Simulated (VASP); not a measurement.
Write the native input for VASP 6.6.1 that does the following.

| Quantity | Value |
| --- | --- |
| Task | single point |
| Functional | PBEsol |
| Potentials or basis | VASP PAW PBE potentials, release 64 (Ag) |
| Cutoff | 400 eV |
| k mesh | 15 × 15 × 1 |
| Occupations | methfessel-paxton, width 0.1 eV |
| Spin | no spin polarisation |
| Dipole correction | yes |
| Further INCAR settings | ALGO = Normal; EDIFF = 1e-06; NBANDS = 30; NELMDL = -8 |

The structure of Ag lies in POSCAR:

```
Ag
1.0
    2.9261087191      0.0000000000      0.0000000000
   -1.4630543595      2.5340844850      0.0000000000
    0.0000000000      0.0000000000     35.2843813180
Ag
4
Direct
    0.3333333333      0.6666666667      0.6219074070
    1.0000000000      0.0000000000      0.6862143863
    0.6666666667      0.3333333333      0.7515813613
    0.3333333333      0.6666666667      0.8163181571
```

One way to write it, as run:

INCAR

```
SYSTEM = Ag
PREC     = Accurate       ! precision mode
ENCUT    = 400            ! plane-wave cutoff, eV
EDIFF    = 1E-6           ! SCF threshold, eV
ISMEAR   = 1              ! smearing method
SIGMA    = 0.1            ! smearing width, eV
LREAL    = .False.        ! projectors in reciprocal space
LASPH    = .True.         ! aspherical terms in the spheres
NELM     = 120            ! most SCF steps
ALGO     = Normal         ! electronic algorithm
ISIF     = 2              ! what is computed and relaxed
LWAVE    = .False.        ! write WAVECAR
LCHARG   = .False.        ! write CHGCAR
LDIPOL   = .True.       
IDIPOL   = 3            
DIPOL    = 0.5 0.5 0.719
GGA      = PS             ! functional
NBANDS   = 30             ! bands
GGA_COMPAT= .False.      
NELMDL   = -8
```

KPOINTS

```
Automatic mesh
0
Gamma
  15 15 1
  0 0 0
```

Potentials or basis: VASP PAW PBE potentials, release 64 (Ag).

The run is started by

```bash
$ cat potpaw_PBE.64/Ag/POTCAR > POTCAR
$ mpirun -np 1 vasp_std > vasp.out
```

It gave:

The largest force is 0.056 eV/Å. The band gap on the k mesh is zero (bands 22 and 23 overlap by 6.21 eV).

Caveat: the PAW data sets were made with another functional, which shifts forces and pressure a little.

Wall time 6.8 min on 1 thread of Intel Xeon 8481C, on a shared host, peak memory 0.34 GiB.
